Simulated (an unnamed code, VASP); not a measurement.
## Si2Ge: VASP beside the unnamed code

File POSCAR:

```
Si2Ge
1.0
    3.8989922119      0.0000000000      0.0000000000
   -1.9494961060      3.3766263047      0.0000000000
    0.0000000000      0.0000000000      9.5421657133
Si Ge
4 2
Direct
    0.6666666667      0.3333333333      0.5401940452
    0.3333333333      0.6666666667      0.2131019908
    0.3333333333      0.6666666667      0.4598059548
    0.6666666667      0.3333333333      0.7868980092
    0.0000000000      0.0000000000      0.8713401323
    0.0000000000      0.0000000000      0.1286598677
```

File INCAR.step1:

```
SYSTEM = Si2Ge
PREC = Accurate
ENCUT = 550
ISMEAR = 0
SIGMA = 0.01
LREAL = .False.
LASPH = .True.
NELM = 120
NBANDS = 31
GGA = PE
ALGO = Normal
EDIFF = 1E-5
LWAVE = .True.
LCHARG = .False.
GGA_COMPAT = .False.
```

Contents of INCAR.step2:

```
SYSTEM = Si2Ge
PREC = Accurate
ENCUT = 550
EDIFF = 1E-6
ISMEAR = 0
SIGMA = 0.01
LREAL = .False.
LASPH = .True.
NELM = 120
ALGO = Normal
ISIF = 2
LWAVE = .False.
LCHARG = .False.
METAGGA = R2SCAN
LMIXTAU = .True.
NBANDS = 31
ISTART = 1
GGA_COMPAT = .False.
```

The input KPOINTS:

```
regular mesh
0
Gamma
  6 6 2
  0 0 0
```

Input for the unnamed code:

```yaml
crystal:
  lattice:
    - [3.8989922119, 0.0, 0.0]
    - [-1.949496106, 3.3766263047, 0.0]
    - [0.0, 0.0, 9.5421657133]
  atoms:
    - { symbol: Si, position: [0.6666666667, 0.3333333333, 0.5401940452] }
    - { symbol: Si, position: [0.3333333333, 0.6666666667, 0.2131019908] }
    - { symbol: Ge, position: [0.0, 0.0, 0.8713401323] }
    - { symbol: Si, position: [0.3333333333, 0.6666666667, 0.4598059548] }
    - { symbol: Ge, position: [0.0, 0.0, 0.1286598677] }
    - { symbol: Si, position: [0.6666666667, 0.3333333333, 0.7868980092] }
kpoints:
  mp_grid: { grid: [6, 6, 2] }
hamiltonian:
  xc: r2scan
scf:
  occupations: { method: fixed }
  n_extra_bands: 5
output:
  forces: true
  stress: true
  eigenvalues: true
```

Alike in both runs: task single point; functional r2SCAN; k mesh 6 × 6 × 2; no spin polarisation.

```csv
,VASP,unnamed code
version,VASP 6.6.1,unnamed code
potentials or method,"VASP PAW PBE potentials, release 64 (Si, Ge_d)",plane waves
plane-wave cutoff (eV),550,500
occupations,"gaussian, width 0.01 eV",fixed
valence electrons in the cell,44,44
```

The unnamed code gave:

- gap on the k mesh at the Fermi level (eV): 0.90
- pressure (GPa): 0.0
- rms of the force components (eV/Å): 0.004

What did VASP give for the same quantities?

gap on the k mesh at the Fermi level (eV): 0.91; pressure (GPa): -0.1; rms of the force components (eV/Å): 0.009.

VASP's potentials were made for PBE, not for r2SCAN.

How long it took:

|  | VASP | unnamed code |
| --- | --- | --- |
| wall time | not given | 4.1 s |
| run on | 1 core | 4 threads |
| processor | AMD EPYC (Zen 3) | Arm Neoverse V1 |
| launch command | `mpirun -np 1 vasp_std > vasp.out` | `dft run input.yaml --threads 4 --pin off --max-ram 4608MiB --backend cpu --events-out ev --progress --plain --runs-dir out` |

Each time is that of a single run on a shared host, so it is rough. A time includes anything else that the run computed. The unnamed code was a development build.
